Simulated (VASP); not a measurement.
# CoO (C2/m) in VASP: settings compared

The runs below take CoO through single point, with PBE+D3(BJ)+U, revPBE+D4+U.

Program: VASP 6.6.1. These are calculated values, not measurements. Logs are shortened: lines on timing, memory, paths and dates and some standing lists are left out, and cuts for length are marked.

## 1. The cell of the first run

The typed cell holds 2 atoms: a = 3.048 Å, b = 3.020 Å, c = 3.048 Å, α = 120.30°, β = 119.98°, γ = 90.04°.

## 2. Single point, PBE+D3(BJ)+U, collinear spin, ferromagnetic start (9.88 Å³/atom)

INCAR reads:

```
  PREC = Accurate
  ENCUT = 600
  EDIFF = 1E-6
  ISMEAR = 0
  SIGMA = 0.05
  LREAL = F
  LASPH = T
  NELM = 200
  ALGO = Normal
  ISIF = 2
  LWAVE = F
  LCHARG = T
  ISPIN = 2
  MAGMOM = 2.87 0.25
  LORBIT = 11
  LMAXMIX = 4
  LDAU = T
  LDAUTYPE = 2
  LDAUL = 2 -1
  LDAUU = 3.3 0
  LDAUJ = 0 0
  LDAUPRINT = 1
  GGA = PE
  IVDW = 12
  LELF = T
  LVHAR = T
  NBANDS = 18
  GGA_COMPAT = F
```

KPOINTS reads:

```
regular mesh
0
Gamma
  10 10 10
```

POSCAR reads:

```
CoO
1.0
   -1.5245571109      1.5247770833      2.1549912890
    1.4961287333     -1.5247770833      2.1346595894
    1.5245571109      1.5247770833     -2.1549912890
Co O
1 1
Direct
    0.0000000000      0.0000000000      0.0000000000
    0.5000000000      0.5000000000      0.0000000000
```

Potentials or basis: VASP PAW PBE potentials, release 64 (Co, O).

Run with:

```console
$ cat potpaw_PBE.64/Co/POTCAR potpaw_PBE.64/O/POTCAR > POTCAR
$ mpirun -np 1 vasp_std > vasp.out
```

OUTCAR:

```text
PREC = Accurate
   ENCUT = 600
   EDIFF = 1E-6
   ISMEAR = 0
   LREAL = F
   LASPH = T
   NELM = 200
   ISIF = 2
   ISPIN = 2
   LORBIT = 11
   GGA = PE
   IVDW = 12
 IVDW          = 12

 ion  position               nearest neighbor table
   1  0.000  0.000  0.000-   2 2.14   2 2.14   2 2.15   2 2.15   2 2.15   2 2.15
   2  0.500  0.500  0.000-   1 2.14   1 2.14   1 2.15   1 2.15   1 2.15   1 2.15

  LATTYP: Found a base centered monoclinic cell.
 ALAT       =     5.2135104293
 B/A-ratio  =     0.5849329752
 C/A-ratio  =     0.5794088856
 COS(beta)  =    -0.5684182185

  Lattice vectors:

 A1 = (  -1.4961287333,  -1.5247770833,  -2.1346595894)
 A2 = (  -1.4961287333,   1.5247770833,  -2.1346595894)
 A3 = (   3.0206858442,   0.0000000000,  -0.0203316996)

Analysis of symmetry for initial positions (statically):
=====================================================================
 Subroutine PRICEL returns:
 Original cell was already a primitive cell.

 Routine SETGRP: Setting up the symmetry group for a
 base centered monoclinic supercell.

 Subroutine GETGRP returns: Found  4 space group operations
 (whereof  4 operations were pure point group operations)
 out of a pool of  4 trial point group operations.

The static configuration has the point symmetry C_2h.

Analysis of symmetry for dynamics (positions and initial velocities):
=====================================================================
 Subroutine PRICEL returns:
 Original cell was already a primitive cell.

 Routine SETGRP: Setting up the symmetry group for a
 base centered monoclinic supercell.

 Subroutine GETGRP returns: Found  4 space group operations
 (whereof  4 operations were pure point group operations)
 out of a pool of  4 trial point group operations.

The dynamic configuration has the point symmetry C_2h.

Analysis of structural, dynamic, and magnetic symmetry:
=====================================================================
 Subroutine PRICEL returns:
 Original cell was already a primitive cell.

 Routine SETGRP: Setting up the symmetry group for a
 base centered monoclinic supercell.

 Subroutine GETGRP returns: Found  4 space group operations
 (whereof  4 operations were pure point group operations)
 out of a pool of  4 trial point group operations.

The overall configuration has the point symmetry C_2h.

 Subroutine INISYM returns: Found  4 space group operations
 (whereof  4 operations are pure point group operations),
 and found     1 'primitive' translations

----------------------------------------------------------------------------------------

                                     Primitive cell

  volume of cell :      19.7567

  direct lattice vectors                    reciprocal lattice vectors
    -1.524557111  1.524777083  2.154991289     0.001569154  0.327916786  0.233129604
     1.496128733 -1.524777083  2.134659589     0.332634568  0.000000000  0.235323640
     1.524557111  1.524777083 -2.154991289     0.331065414  0.327916786  0.002194037

  length of vectors
     3.048476176  3.019953295  3.048476176     0.402344743  0.407459165  0.465981266

  position of ions in fractional coordinates (direct lattice)
     0.000000000  0.000000000  0.000000000
     0.500000000  0.500000000  0.000000000

  ion indices of the primitive-cell ions
   primitive index   ion index
                 1           1
                 2           2

[... 70 lines left out ...]
   NELM   =    200;   NELMIN=  2; NELMDL= -5     # of ELM steps
   EDIFF  = 0.1E-05   stopping-criterion for ELM
   LREAL  =      F    real-space projection
   EDIFFG = 0.1E-04   stopping-criterion for IOM
   NSW    =      0    number of steps for IOM
   IBRION =     -1    ionic relax: 0-MD 1-quasi-New 2-CG
   NFREE  =      0    steps in history (QN), initial steepest desc. (CG)
   ISIF   =      2    stress and relaxation
   ISYM   =      2    0-nonsym 1-usesym 2-fastsym
   POTIM  = 0.5000    time-step for ionic-motion
   TEBEG  =    0.0;   TEEND  =   0.0 temperature during run
   PSTRESS=    0.0 pullay stress
   NELECT =      15.0000    total number of electrons
   NUPDOWN=      -1.0000    fix difference up-down
   EMIN   =  10.00;   EMAX   =-10.00  energy-range for DOS
   EFERMI =   0.00;   METHOD = LEGACY
   ISMEAR =     0;   SIGMA  =   0.05  broadening in eV -4-tet -1-fermi 0-gaus
   EFERMI_NEDOS =   21; number of points for ismear=-14 and -15
   IALGO  =     38    algorithm
   IMIX   =      4    mixing-type and parameters
     AMIX     =   0.40;   BMIX     =  1.00
     AMIX_MAG =   1.60;   BMIX_MAG =  1.00
  volume/ion in A,a.u.               =       9.88        66.66
  Fermi-wavevector in a.u.,A,eV,Ry     =   1.493483  2.822275 30.347698  2.230493
  Thomas-Fermi vector in A             =   2.605878
   LORBIT       =     11    0 simple, 1 ext, 2 COOP (PROOUT), +10 PAW based schemes
 LDA+U is selected, type is set to LDAUTYPE =  2
   angular momentum for each species LDAUL =     2   -1
   U (eV)           for each species LDAUU =   3.3  0.0
   J (eV)           for each species LDAUJ =   0.0  0.0
   GGA     = PE    functional components
   LHFCALC =     F    Hartree Fock is set to
   AEXX    =    0.0000 exact exchange contribution
   IVDW    =    12    specifies the selected vdW correction
   LEPSILON=     F    determine dielectric tensor
   LRPA    =     F    only Hartree local field effects (RPA)
 spin polarized calculation
 Gauss-broadening in eV      SIGMA  =   0.05
  energy-cutoff  :      600.00
  volume of cell :       19.76
 maximum number of plane-waves:       672
   NGX = 13   NGY = 13   NGZ = 13

atom =   1  type =  1  l = 2

 onsite density matrix

spin component  1

  1.0091 -0.0002  0.0000  0.0000 -0.0000
 -0.0002  0.9683  0.0000 -0.0000 -0.0000
  0.0000  0.0000  1.0092 -0.0001  0.0002
  0.0000 -0.0000 -0.0001  0.9668 -0.0011
 -0.0000 -0.0000  0.0002 -0.0011  0.9675

spin component  2

  0.1520 -0.1020 -0.0000 -0.0000  0.0000
 -0.1020  0.4838  0.0000  0.0000 -0.0000
 -0.0000  0.0000  0.1523 -0.0590  0.0828
 -0.0000  0.0000 -0.0590  0.7973  0.2238
  0.0000 -0.0000  0.0828  0.2238  0.6437

 occupancies and eigenvectors

  o =  0.1232  v =  0.0000  0.0000  0.0000  0.0000  0.0000 -0.9622 -0.2722 -0.0000 -0.0000  0.0000      0.0000  0.0000  0.0000  0.0000  0.0000  0.0000  0.0000  0.0000  0.0000  0.0000
  o =  0.1236  v =  0.0000  0.0000  0.0000  0.0000  0.0000  0.0000  0.0000 -0.9624 -0.1577  0.2211      0.0000  0.0000  0.0000  0.0000  0.0000  0.0000  0.0000  0.0000  0.0000  0.0000
  o =  0.5126  v =  0.0000  0.0000  0.0000  0.0000  0.0000  0.0000  0.0000  0.2716 -0.5593  0.7832      0.0000  0.0000  0.0000  0.0000  0.0000  0.0000  0.0000  0.0000  0.0000  0.0000
  o =  0.5126  v =  0.0000  0.0000  0.0000  0.0000  0.0000  0.2722 -0.9622 -0.0000 -0.0000  0.0000      0.0000  0.0000  0.0000  0.0000  0.0000  0.0000  0.0000  0.0000  0.0000  0.0000
  o =  0.9571  v =  0.0000  0.0000  0.0000  0.0000  0.0000  0.0000  0.0000 -0.0001 -0.8138 -0.5811      0.0000  0.0000  0.0000  0.0000  0.0000  0.0000  0.0000  0.0000  0.0000  0.0000
  o =  0.9660  v = -0.0000  0.0000 -0.0002  0.8124  0.5832  0.0000  0.0000  0.0000  0.0000  0.0000      0.0000  0.0000  0.0000  0.0000  0.0000  0.0000  0.0000  0.0000  0.0000  0.0000
  o =  0.9683  v =  0.0000  0.0000 -0.0056 -0.5831  0.8123  0.0000  0.0000  0.0000  0.0000  0.0000      0.0000  0.0000  0.0000  0.0000  0.0000  0.0000  0.0000  0.0000  0.0000  0.0000
  o =  0.9683  v =  0.0060  1.0000  0.0000  0.0000 -0.0000  0.0000  0.0000  0.0000  0.0000  0.0000      0.0000  0.0000  0.0000  0.0000  0.0000  0.0000  0.0000  0.0000  0.0000  0.0000
  o =  1.0091  v = -1.0000  0.0060  0.0000 -0.0000  0.0000  0.0000  0.0000  0.0000  0.0000  0.0000      0.0000  0.0000  0.0000  0.0000  0.0000  0.0000  0.0000  0.0000  0.0000  0.0000
  o =  1.0092  v = -0.0000 -0.0000 -1.0000  0.0032 -0.0047  0.0000  0.0000  0.0000  0.0000  0.0000      0.0000  0.0000  0.0000  0.0000  0.0000  0.0000  0.0000  0.0000  0.0000  0.0000

 number of electron      15.0000005 magnetization       3.0000427

 Free energy of the ion-electron system (eV)
  ---------------------------------------------------
  ext. energy  EPLUGINS =         0.00000000
  ---------------------------------------------------
  free energy    TOTEN  =       -11.49403944 eV

  energy without entropy =      -11.49175814  energy(sigma->0) =      -11.49289879

 E-fermi :   7.4223     XC(G=0): -12.2535

 val. band max:        7.4215443295   @ k =   0.3000   0.4000   0.0000
 cond. band min:       7.4247396942   @ k =  -0.3000   0.4000   0.3000
 fundamental gap:      0.0031953647
 Fermi energy:         7.4223435539

 spin component 1

 k-point     1 :       0.0000    0.0000    0.0000
  band No.  band energies     occupation
      1     -12.2187      1.00000
      2       2.5286      1.00000
      3       2.5303      1.00000
      4       2.7518      1.00000
      5       2.7537      1.00000
      6       3.4555      1.00000
[... 1001 lines left out ...]
     17      36.3792      0.00000
     18      36.7963      0.00000

 [... further k-points ...]

------------------------ aborting loop because EDIFF is reached ----------------------------------------

 Edisp (eV)   -0.50495

 E8    (eV) :    -0.1945

  FORCE on cell =-STRESS in cart. coord.  units (eV):
  Direction    XX          YY          ZZ          XY          YZ          ZX
  --------------------------------------------------------------------------------------
  -------------------------------------------------------------------------------------
  Total      -1.03124    -0.96791    -0.99593    -0.00000    -0.00000    -0.04772
  in kB     -83.62914   -78.49265   -80.76495    -0.00000    -0.00000    -3.87012
  external pressure =      -80.96 kB  Pullay stress =        0.00 kB

 VOLUME and BASIS-vectors are now :
 -----------------------------------------------------------------------------
  energy-cutoff  :      600.00
  volume of cell :       19.76
      direct lattice vectors                 reciprocal lattice vectors
    -1.524557111  1.524777083  2.154991289     0.001569154  0.327916786  0.233129604
     1.496128733 -1.524777083  2.134659589     0.332634568  0.000000000  0.235323640
     1.524557111  1.524777083 -2.154991289     0.331065414  0.327916786  0.002194037

 POSITION                                       TOTAL-FORCE (eV/Angst)
 -----------------------------------------------------------------------------------
      0.00000      0.00000      0.00000         0.000000      0.000000      0.000000
     -0.01421      0.00000      2.14483        -0.000000      0.000000      0.000000
 -----------------------------------------------------------------------------------
    total drift:                               -0.000000      0.000000     -0.000000

  FREE ENERGIE OF THE ION-ELECTRON SYSTEM (eV)
  ---------------------------------------------------
  free  energy   TOTEN  =       -11.9989921474 eV

  energy  without entropy=      -11.9967108542  energy(sigma->0) =      -11.99785150

 total charge

# of ion       s       p       d       tot
------------------------------------------
    1        0.292   0.348   7.127   7.767
    2        1.550   3.438   0.000   4.987
--------------------------------------------------
tot          1.842   3.786   7.127  12.755

 magnetization (x)

# of ion       s       p       d       tot
------------------------------------------
    1        0.021   0.017   2.690   2.727
    2        0.022   0.228   0.000   0.250
--------------------------------------------------
tot          0.043   0.244   2.690   2.977
```

Run time: 6.7 min. Hardware: 1 thread of Oxide Virtual Turin-like, shared host; peak memory 0.28 GiB.

Results:

```yaml
Free_energy: -11.9990 eV
Pressure: -8.1 GPa
Band_gap_on_the_k_mesh: zero (filled and empty bands overlap)
Net_moment: 3.00 μB per cell
Site_moments: Co +2.73; O +0.25 μB
Valence_electrons_inside_the_program's_atomic_spheres: Co 7.77; O 4.99
Dispersion_energy_per_atom: -0.252 eV
```

Levels at points of the mesh, in eV from the Fermi level:
Spin up:
| k point | band 5 | band 6 | band 7 | band 8 | band 9 | band 10 | band 11 | band 12 | band 13 | band 14 |
| --- | --- | --- | --- | --- | --- | --- | --- | --- | --- | --- |
| (0.00, 0.00, 0.00) | -4.67 | -3.97 | -2.69 | -2.68 | -2.57 | 1.12 | 17.00 | 17.06 | 17.06 | 17.65 |
| (0.50, 0.00, 0.00) | -4.06 | -3.55 | -3.03 | -0.51 | -0.47 | 5.26 | 9.31 | 13.42 | 13.66 | 19.76 |
| (0.00, 0.50, 0.00) | -4.09 | -4.09 | -2.52 | -0.49 | -0.49 | 5.19 | 9.52 | 13.21 | 13.23 | 19.74 |
| (0.50, 0.50, 0.00) | -4.02 | -3.91 | -3.82 | -3.79 | -3.28 | 5.85 | 9.99 | 11.01 | 15.59 | 15.87 |
| (0.50, 0.00, 0.50) | -4.06 | -3.54 | -3.03 | -0.52 | -0.47 | 5.26 | 9.31 | 13.40 | 13.67 | 19.76 |
| (0.50, 0.50, 0.50) | -4.02 | -3.92 | -3.82 | -3.79 | -3.28 | 5.85 | 9.99 | 11.00 | 15.59 | 15.86 |
Spin down:
| k point | band 4 | band 5 | band 6 | band 7 | band 8 | band 9 |
| --- | --- | --- | --- | --- | --- | --- |
| (0.00, 0.00, 0.00) | -2.20 | -2.11 | -0.87 | -0.87 | 1.50 | 1.51 |
| (0.50, 0.00, 0.00) | -3.82 | -1.44 | -0.02 | 0.50 | 3.72 | 3.83 |
| (0.00, 0.50, 0.00) | -4.10 | -1.10 | 0.39 | 0.40 | 3.73 | 3.73 |
| (0.50, 0.50, 0.00) | -3.35 | -2.74 | -0.55 | 0.24 | 2.07 | 2.30 |
| (0.50, 0.00, 0.50) | -3.82 | -1.44 | -0.02 | 0.50 | 3.72 | 3.83 |
| (0.50, 0.50, 0.50) | -3.36 | -2.75 | -0.54 | 0.24 | 2.07 | 2.30 |

Eigenvalues of the final occupation matrices:
```csv
site,spin,trace,eigenvalues
site 1 d,1,4.92,0.97 0.97 0.97 1.01 1.01
site 1 d,2,2.23,0.12 0.12 0.51 0.51 0.96
```

Caveat: the cell stands under tension; a cell with one magnetic atom can't hold antiferromagnetic order, which such compounds often take.

## 3. Single point, PBE+D3(BJ)+U, collinear spin, ferromagnetic start (9.88 Å³/atom)

INCAR reads:

```
SYSTEM = CoO
PREC = Accurate ; ENCUT = 600
EDIFF = 1E-6 ; ISMEAR = 0
SIGMA = 0.05 ; LREAL = .False.
LASPH = .True. ; NELM = 200
ALGO = Normal ; ISIF = 2
LWAVE = .False. ; LCHARG = .True.
ISPIN = 2 ; MAGMOM = 2.87 0.25
LORBIT = 11 ; LMAXMIX = 4
LDAU = .True. ; LDAUTYPE = 2
LDAUL = 2 -1 ; LDAUU = 3.3 0
LDAUJ = 0 0 ; LDAUPRINT = 1
GGA = PE ; IVDW = 12
LELF = .True. ; LVHAR = .True.
NBANDS = 18 ; GGA_COMPAT = .False.
```

KPOINTS reads:

```
regular mesh
0
Gamma
  10 10 10
  0 0 0
```

POSCAR reads:

```
CoO
1.0
   -1.5247914078      1.5250114140      2.1553224722
    1.4963586612     -1.5250114140      2.1349876480
    1.5247914078      1.5250114140     -2.1553224722
Co O
1 1
Direct
    0.0000000000      0.0000000000      0.0000000000
    0.5000000000      0.5000000000      0.0000000000
```

Potentials or basis: VASP PAW PBE potentials, release 64 (Co, O).

Run with:

```console
$ cat potpaw_PBE.64/Co/POTCAR potpaw_PBE.64/O/POTCAR > POTCAR
$ mpirun -np 1 vasp_std > vasp.out
```

Run time: 7.8 min. Hardware: 1 thread of Oxide Virtual Turin-like, shared host; peak memory 0.28 GiB.

It converged, with:

```yaml
Free_energy: -11.9986 eV
Pressure: -8.2 GPa
Band_gap_on_the_k_mesh: zero (filled and empty bands overlap)
Net_moment: 3.00 μB per cell
Site_moments: Co +2.73; O +0.25 μB
Valence_electrons_inside_the_program's_atomic_spheres: Co 7.77; O 4.99
Dispersion_energy_per_atom: -0.252 eV
```

Stress tensor (GPa, compression positive):
```
-8.46  0.00 -0.38
 0.00 -7.94  0.00
-0.38  0.00 -8.10
```

Levels at points of the mesh, in eV from the Fermi level:
Spin up:
| k point | band 5 | band 6 | band 7 | band 8 | band 9 | band 10 | band 11 | band 12 | band 13 | band 14 |
| --- | --- | --- | --- | --- | --- | --- | --- | --- | --- | --- |
| (0.00, 0.00, 0.00) | -4.67 | -3.97 | -2.68 | -2.68 | -2.56 | 1.12 | 17.00 | 17.06 | 17.06 | 17.64 |
| (0.50, 0.00, 0.00) | -4.06 | -3.55 | -3.03 | -0.52 | -0.47 | 5.26 | 9.30 | 13.41 | 13.66 | 19.76 |
| (0.00, 0.50, 0.00) | -4.09 | -4.09 | -2.53 | -0.49 | -0.49 | 5.19 | 9.51 | 13.21 | 13.22 | 19.73 |
| (0.50, 0.50, 0.00) | -4.02 | -3.91 | -3.82 | -3.79 | -3.28 | 5.85 | 9.98 | 11.01 | 15.59 | 15.86 |
| (0.50, 0.00, 0.50) | -4.06 | -3.55 | -3.03 | -0.52 | -0.47 | 5.26 | 9.30 | 13.40 | 13.67 | 19.76 |
| (0.50, 0.50, 0.50) | -4.02 | -3.92 | -3.82 | -3.79 | -3.28 | 5.85 | 9.99 | 11.00 | 15.58 | 15.85 |
Spin down:
```tsv
k point	band 2	band 3	band 4	band 5	band 6	band 7	band 8	band 9	band 10	band 11
(0.00, 0.00, 0.00)	-2.51	-2.20	-2.20	-2.11	-0.87	-0.87	1.51	1.51	1.66	16.88
(0.50, 0.00, 0.00)	-7.14	-4.05	-3.81	-1.44	-0.02	0.50	3.72	3.83	5.54	10.12
(0.00, 0.50, 0.00)	-7.33	-4.09	-4.09	-1.10	0.39	0.40	3.72	3.73	5.47	10.25
(0.50, 0.50, 0.00)	-5.94	-3.45	-3.35	-2.74	-0.54	0.24	2.07	2.30	6.82	10.40
(0.50, 0.00, 0.50)	-7.14	-4.05	-3.81	-1.44	-0.02	0.50	3.72	3.83	5.54	10.13
(0.50, 0.50, 0.50)	-5.94	-3.46	-3.35	-2.74	-0.54	0.24	2.07	2.30	6.82	10.41
```

Eigenvalues of the final occupation matrices:
| site | spin | trace | eigenvalues |
| --- | --- | --- | --- |
| site 1 d | 1 | 4.92 | 0.97 0.97 0.97 1.01 1.01 |
| site 1 d | 2 | 2.23 | 0.12 0.12 0.51 0.51 0.96 |

Caveat: the cell stands under tension; a cell with one magnetic atom can't hold antiferromagnetic order, which such compounds often take. The state reached can hang on the start; a lower one may exist.

(Continued in part 2 of 2.)
